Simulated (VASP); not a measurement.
A run of VASP 6.6.1 is set up as follows.

File INCAR:

```
PREC = Accurate
ENCUT = 520
EDIFF = 1E-6
ISMEAR = -1
SIGMA = 0.15
LREAL = F
LASPH = T
NELM = 100
ALGO = Normal
ISIF = 2
LWAVE = F
LCHARG = T
GGA = PE
LELF = T
LVHAR = T
NBANDS = 80
```

File KPOINTS:

```
Automatic mesh
0
Gamma
  3 2 3
```

Contents of POSCAR:

```
LiSc12
1.0
    6.6200000000      0.0000000000      0.0000000000
   -4.9650000000      8.5996320000      0.0000000000
    0.0000000000      0.0000000000      5.2761400000
Sc Li
12 1
Direct
    0.0120839996     -0.0066039098     -0.0054763031
    0.1677746686      0.2028404651      0.4901988067
    0.0230971648      0.3301668010     -0.0118149500
    0.1846735738      0.5590636479      0.4760539072
    0.0111298133      0.6545392104     -0.0259157175
    0.2391680519      0.9120963108      0.5184886067
    0.5214129832     -0.0035712035      0.0155648326
    0.6921442214      0.2197709636      0.5022677901
    0.5045164504      0.3143317416      0.0005175117
    0.6300373143      0.4957064789      0.5058835338
    0.5079017092      0.6573480452     -0.0203720974
    0.6671094387      0.9063956846      0.5186459089
   -0.1555602292      0.7590346543      0.4072203102
```

Potentials or basis: VASP PAW PBE potentials, release 64 (Sc_sv, Li_sv).

Run with:

```console
$ cat potpaw_PBE.64/Sc_sv/POTCAR potpaw_PBE.64/Li_sv/POTCAR > POTCAR
$ mpirun -np 1 vasp_std > vasp.out
```

Question: Predict the largest force.

Answer: 0.007 eV/Å.

Question: What does it give for the band gap on the k mesh?

Answer: Zero (an odd number of electrons rules out a gap without spin polarisation).

Forces in eV/Å, atoms in the order of the input:
```
Sc   0.007 -0.002  0.002
Sc  -0.003 -0.007  0.000
Sc  -0.004 -0.002  0.001
Sc   0.003  0.006  0.001
Sc  -0.003  0.005  0.003
Sc  -0.005  0.002  0.001
Sc  -0.004 -0.006 -0.002
Sc   0.003  0.004  0.001
Sc   0.005  0.001 -0.001
Sc   0.001  0.000 -0.002
Sc  -0.004  0.005 -0.001
Sc   0.005 -0.005 -0.002
Li  -0.001 -0.001  0.000
```

Caveat: the k points lie up to 0.40 Å⁻¹ apart, too coarse for converged energies and pressures of a metal.

Timing: the PBE single point behind this (13 atoms in its input) needed 7.1 min of wall time on one MPI rank of AMD EPYC 7R13 (Zen 3). The host was shared with other jobs.
